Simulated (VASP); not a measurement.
# NiSb (P6_3/mmc) in VASP: a series of runs

Runs on NiSb. Level: PBE. Tasks: single point.

Program: VASP 6.6.1. These are calculated values, not measurements. Logs are shortened: lines on timing, memory, paths and dates and some standing lists are left out, and cuts for length are marked.

### 1 The cell of the first run

It takes space group P6_3/mmc (No. 194, hexagonal). Conventional cell: a = 3.898 Å, b = 3.898 Å, c = 5.068 Å, α = 90.00°, β = 90.00°, γ = 120.00°. Within 3.3 Å of Ni (site symmetry -3m) lie 2 Ni at 2.53 Å and 6 Sb at 2.58 Å. Sb (site symmetry -6m2) has 6 Ni at 2.58 Å and 6 Sb at 3.39 Å within 3.4 Å.

### 2 Single point, PBE, collinear spin (16.67 Å³/atom)

INCAR reads:

```
PREC = Accurate
ENCUT = 520
EDIFF = 1E-6
ISMEAR = 0
SIGMA = 0.05
LREAL = False
LASPH = True
NELM = 150
ALGO = Normal
ISIF = 2
LWAVE = False
LCHARG = False
ISPIN = 2
MAGMOM = 0.05 0.05 0 0
LORBIT = 11
LMAXMIX = 4
GGA = PE
NBANDS = 27
```

KPOINTS reads:

```
Automatic mesh
0
Gamma
  10 10 8
```

POSCAR reads:

```
NiSb
1.0
    3.8981476466      0.0000000000      0.0000000000
   -1.9490738233      3.3758948897      0.0000000000
    0.0000000000      0.0000000000      5.0681509420
Ni Sb
2 2
Direct
    0.0000000000      0.0000000000      0.0000000000
    0.0000000000      0.0000000000      0.5000000000
    0.3333333333      0.6666666667      0.2500000000
    0.6666666667      0.3333333333      0.7500000000
```

Potentials or basis: VASP PAW PBE potentials, release 64 (Ni, Sb).

Run with:

```sh
> cat potpaw_PBE.64/Ni/POTCAR potpaw_PBE.64/Sb/POTCAR > POTCAR
> mpirun -np 1 vasp_std > vasp.out
```

OUTCAR:

```text
PREC = Accurate
   ENCUT = 520
   EDIFF = 1E-6
   ISMEAR = 0
   LREAL = False
   LASPH = True
   NELM = 150
   ISIF = 2
   ISPIN = 2
   LORBIT = 11
   GGA = PE

 ion  position               nearest neighbor table
   1  0.000  0.000  0.000-   2 2.53   2 2.53   4 2.58   3 2.58   4 2.58   3 2.58   4 2.58   3 2.58

   2  0.000  0.000  0.500-   1 2.53   1 2.53   4 2.58   3 2.58   4 2.58   3 2.58   4 2.58   3 2.58

   3  0.333  0.667  0.250-   1 2.58   2 2.58   1 2.58   2 2.58   1 2.58   2 2.58   4 3.39   4 3.39
                             4 3.39   4 3.39   4 3.39   4 3.39
   4  0.667  0.333  0.750-   1 2.58   2 2.58   1 2.58   2 2.58   1 2.58   2 2.58   3 3.39   3 3.39
                             3 3.39   3 3.39   3 3.39   3 3.39

  LATTYP: Found a hexagonal cell.
 ALAT       =     3.8981476466
 C/A-ratio  =     1.3001434018

  Lattice vectors:

 A1 = (   3.8981476466,   0.0000000000,   0.0000000000)
 A2 = (  -1.9490738233,   3.3758948897,   0.0000000000)
 A3 = (   0.0000000000,   0.0000000000,   5.0681509420)

Analysis of symmetry for initial positions (statically):
=====================================================================
 Subroutine PRICEL returns:
 Original cell was already a primitive cell.

 Routine SETGRP: Setting up the symmetry group for a
 hexagonal supercell.

 Subroutine GETGRP returns: Found 24 space group operations
 (whereof 12 operations were pure point group operations)
 out of a pool of 24 trial point group operations.

The static configuration has the point symmetry D_3d.
 The point group associated with its full space group is D_6h.

Analysis of symmetry for dynamics (positions and initial velocities):
=====================================================================
 Subroutine PRICEL returns:
 Original cell was already a primitive cell.

 Routine SETGRP: Setting up the symmetry group for a
 hexagonal supercell.

 Subroutine GETGRP returns: Found 24 space group operations
 (whereof 12 operations were pure point group operations)
 out of a pool of 24 trial point group operations.

The dynamic configuration has the point symmetry D_3d.
 The point group associated with its full space group is D_6h.

Analysis of structural, dynamic, and magnetic symmetry:
=====================================================================
 Subroutine PRICEL returns:
 Original cell was already a primitive cell.

 Routine SETGRP: Setting up the symmetry group for a
 hexagonal supercell.

 Subroutine GETGRP returns: Found 24 space group operations
 (whereof 12 operations were pure point group operations)
 out of a pool of 24 trial point group operations.

The overall configuration has the point symmetry D_3d.
 The point group associated with its full space group is D_6h.

 Subroutine INISYM returns: Found 24 space group operations
 (whereof 12 operations are pure point group operations),
 and found     1 'primitive' translations

----------------------------------------------------------------------------------------

                                     Primitive cell

  volume of cell :      66.6955

  direct lattice vectors                    reciprocal lattice vectors
     3.898147647  0.000000000  0.000000000     0.256532100  0.148108877  0.000000000
    -1.949073823  3.375894890  0.000000000     0.000000000  0.296217753  0.000000000
     0.000000000  0.000000000  5.068150942     0.000000000  0.000000000  0.197310619

  length of vectors
     3.898147647  3.898147647  5.068150942     0.296217753  0.296217753  0.197310619

  position of ions in fractional coordinates (direct lattice)
     0.000000000  0.000000000  0.000000000
     0.000000000  0.000000000  0.500000000
     0.333333333  0.666666667  0.250000000
     0.666666667  0.333333333  0.750000000

  ion indices of the primitive-cell ions
   primitive index   ion index
                 1           1
                 2           2
                 3           3
                 4           4

----------------------------------------------------------------------------------------

 KPOINTS: Automatic mesh

Automatic generation of k-mesh.
 Grid dimensions read from file:
 generate k-points for:   10   10    8

 Generating k-lattice:

  Cartesian coordinates                     Fractional coordinates (reciprocal lattice)
     0.025653210  0.014810888  0.000000000     0.100000000  0.000000000  0.000000000
     0.000000000  0.029621775  0.000000000     0.000000000  0.100000000  0.000000000
     0.000000000  0.000000000  0.024663827     0.000000000  0.000000000  0.125000000

  Length of vectors
     0.029621775  0.029621775  0.024663827

  Shift w.r.t. Gamma in fractional coordinates (k-lattice)
     0.000000000  0.000000000  0.000000000

 Subroutine IBZKPT returns following result:
 ===========================================

 Found     70 irreducible k-points:

 Following reciprocal coordinates:
            Coordinates               Weight
  0.000000  0.000000  0.000000      1.000000
  0.100000 -0.000000  0.000000      6.000000
  0.200000 -0.000000  0.000000      6.000000
  0.300000  0.000000  0.000000      6.000000
  0.400000 -0.000000  0.000000      6.000000
  0.500000  0.000000  0.000000      3.000000
[... 16 lines left out ...]
  0.300000  0.100000  0.125000     24.000000
  0.400000  0.100000  0.125000     24.000000
 [... further k-points ...]
   k-points           NKPTS =     70   k-points in BZ     NKDIM =     70   number of bands    NBANDS=     27
   number of dos      NEDOS =    301   number of ions     NIONS =      4
   total plane-waves  NPLWV =  36000
   dimension x,y,z NGX =    30 NGY =   30 NGZ =   40
   dimension x,y,z NGXF=    60 NGYF=   60 NGZF=   80
   ions per type =               2   2
   NGX,Y,Z   is equivalent  to a cutoff of  12.79, 12.79, 13.12 a.u.
   NGXF,Y,Z  is equivalent  to a cutoff of  25.59, 25.59, 26.24 a.u.
 SYSTEM =  unknown system
   PREC   = accura    normal or accurate (medium, high low for compatibility)
   ISTART =      0    job   : 0-new  1-cont  2-samecut
   ICHARG =      2    charge: 1-file 2-atom 10-const
   ISPIN  =      2    spin polarized calculation?
   LNONCOLLINEAR =      F non collinear calculations
   LSORBIT =      F    spin-orbit coupling
   LASPH  =      T    aspherical Exc in radial PAW
   ENCUT  =  520.0 eV  38.22 Ry    6.18 a.u.   7.25  7.25  9.42*2*pi/ulx,y,z
   NELM   =    150;   NELMIN=  2; NELMDL= -5     # of ELM steps
   EDIFF  = 0.1E-05   stopping-criterion for ELM
   LREAL  =      F    real-space projection
   EDIFFG = 0.1E-04   stopping-criterion for IOM
   NSW    =      0    number of steps for IOM
   IBRION =     -1    ionic relax: 0-MD 1-quasi-New 2-CG
   NFREE  =      0    steps in history (QN), initial steepest desc. (CG)
   ISIF   =      2    stress and relaxation
   ISYM   =      2    0-nonsym 1-usesym 2-fastsym
   POTIM  = 0.5000    time-step for ionic-motion
   TEBEG  =    0.0;   TEEND  =   0.0 temperature during run
   PSTRESS=    0.0 pullay stress
   NELECT =      30.0000    total number of electrons
   NUPDOWN=      -1.0000    fix difference up-down
   EMIN   =  10.00;   EMAX   =-10.00  energy-range for DOS
   EFERMI =   0.00;   METHOD = LEGACY
   ISMEAR =     0;   SIGMA  =   0.05  broadening in eV -4-tet -1-fermi 0-gaus
   EFERMI_NEDOS =   21; number of points for ismear=-14 and -15
   IALGO  =     38    algorithm
   IMIX   =      4    mixing-type and parameters
     AMIX     =   0.40;   BMIX     =  1.00
     AMIX_MAG =   1.60;   BMIX_MAG =  1.00
  volume/ion in A,a.u.               =      16.67       112.52
  Fermi-wavevector in a.u.,A,eV,Ry     =   1.254343  2.370365 21.407087  1.573377
  Thomas-Fermi vector in A             =   2.388153
   LORBIT       =     11    0 simple, 1 ext, 2 COOP (PROOUT), +10 PAW based schemes
   GGA     = PE    functional components
   LHFCALC =     F    Hartree Fock is set to
   AEXX    =    0.0000 exact exchange contribution
   IVDW    =     0    specifies the selected vdW correction
   LEPSILON=     F    determine dielectric tensor
   LRPA    =     F    only Hartree local field effects (RPA)
 spin polarized calculation
 Gauss-broadening in eV      SIGMA  =   0.05
  energy-cutoff  :      520.00
  volume of cell :       66.70
 maximum number of plane-waves:      1825
 NGX is ok and might be reduce to    30

 number of electron      30.0000025 magnetization      -0.0003248

 number of electron      30.0000025 magnetization       0.0002432

 Free energy of the ion-electron system (eV)
  ---------------------------------------------------
  ext. energy  EPLUGINS =         0.00000000
  ---------------------------------------------------
  free energy    TOTEN  =       -20.23380832 eV

  energy without entropy =      -20.23197738  energy(sigma->0) =      -20.23289285

 E-fermi :  10.4678     XC(G=0): -11.6589

 val. band max:       10.4622219058   @ k =   0.3000   0.0000   0.3750
 cond. band min:      10.4984606565   @ k =   0.2000  -0.0000   0.2500
 fundamental gap:      0.0362387507
 Fermi energy:        10.4678076821

 spin component 1

 k-point     1 :       0.0000    0.0000    0.0000
  band No.  band energies     occupation
      1      -2.7653      1.00000
      2       1.9934      1.00000
      3       4.0265      1.00000
      4       6.3748      1.00000
      5       6.3748      1.00000
      6       7.1580      1.00000
[... 709 lines left out ...]
     26      23.4820      0.00000
     27      23.9872      0.00000

 [... further k-points ...]

 spin component 2

 k-point     1 :       0.0000    0.0000    0.0000
  band No.  band energies     occupation
      1      -2.7652      1.00000
      2       1.9934      1.00000
      3       4.0265      1.00000
      4       6.3748      1.00000
      5       6.3748      1.00000
      6       7.1581      1.00000
[... 709 lines left out ...]
     26      23.4820      0.00000
     27      23.9833      0.00000

 [... further k-points ...]
[... 5 lines left out ...]
  --------------------------------------------------------------------------------------
  -------------------------------------------------------------------------------------
  Total        3.0437748      3.0437748      3.0584416      0.0000000     -0.0000000      0.0000000
  in kB       73.1183464     73.1183464     73.4706745      0.0000000     -0.0000000      0.0000000
  external PRESSURE =      73.2357891 kB  Pullay stress =       0.0000000 kB

 VOLUME and BASIS-vectors are now :
 -----------------------------------------------------------------------------
  energy-cutoff  :      520.00
  volume of cell :       66.70
      direct lattice vectors                 reciprocal lattice vectors
     3.898147647  0.000000000  0.000000000     0.256532100  0.148108877  0.000000000
    -1.949073823  3.375894890  0.000000000     0.000000000  0.296217753  0.000000000
     0.000000000  0.000000000  5.068150942     0.000000000  0.000000000  0.197310619

 POSITION                                       TOTAL-FORCE (eV/Angst)
 -----------------------------------------------------------------------------------
      0.00000      0.00000      0.00000         0.000000      0.000000      0.000000
      0.00000      0.00000      2.53408         0.000000      0.000000      0.000000
     -0.00000      2.25060      1.26704         0.000000     -0.000000     -0.000000
      1.94907      1.12530      3.80111        -0.000000      0.000000     -0.000000
 -----------------------------------------------------------------------------------
    total drift:                                0.000000      0.000000     -0.000000

  FREE ENERGIE OF THE ION-ELECTRON SYSTEM (eV)
  ---------------------------------------------------
  free  energy   TOTEN  =       -20.2338083229 eV

  energy  without entropy=      -20.2319773753  energy(sigma->0) =      -20.23289285

 total charge

# of ion       s       p       d       tot
------------------------------------------
    1        0.460   0.511   8.482   9.454
    2        0.460   0.511   8.482   9.454
    3        1.128   1.239   0.081   2.448
    4        1.128   1.239   0.081   2.448
--------------------------------------------------
tot          3.176   3.500  17.127  23.803

 magnetization (x)

# of ion       s       p       d       tot
------------------------------------------
    1       -0.000   0.000   0.000   0.000
    2       -0.000   0.000   0.000   0.000
    3        0.000   0.000  -0.000   0.000
    4        0.000   0.000  -0.000   0.000
--------------------------------------------------
tot          0.000   0.000   0.000   0.000
```

It took 4.9 min on 1 thread of Intel Xeon Platinum 8488C (Sapphire Rapids), shared host; peak memory 0.34 GiB.

What came out:

- Free energy: -20.2338 eV
- Pressure: 7.3 GPa
- Band gap on the k mesh: zero (filled and empty bands overlap)
- Net moment: 0.00 μB per cell
- Valence electrons inside the program's atomic spheres: Ni 9.45; Sb 2.45

Caveat: the cell stands under pressure; spin-orbit coupling is left out, which moves the levels of the heavy elements.

(Part 1 of 2 ends here.)

The gap in the log of VASP goes by the Fermi energy; the results here count the filled bands.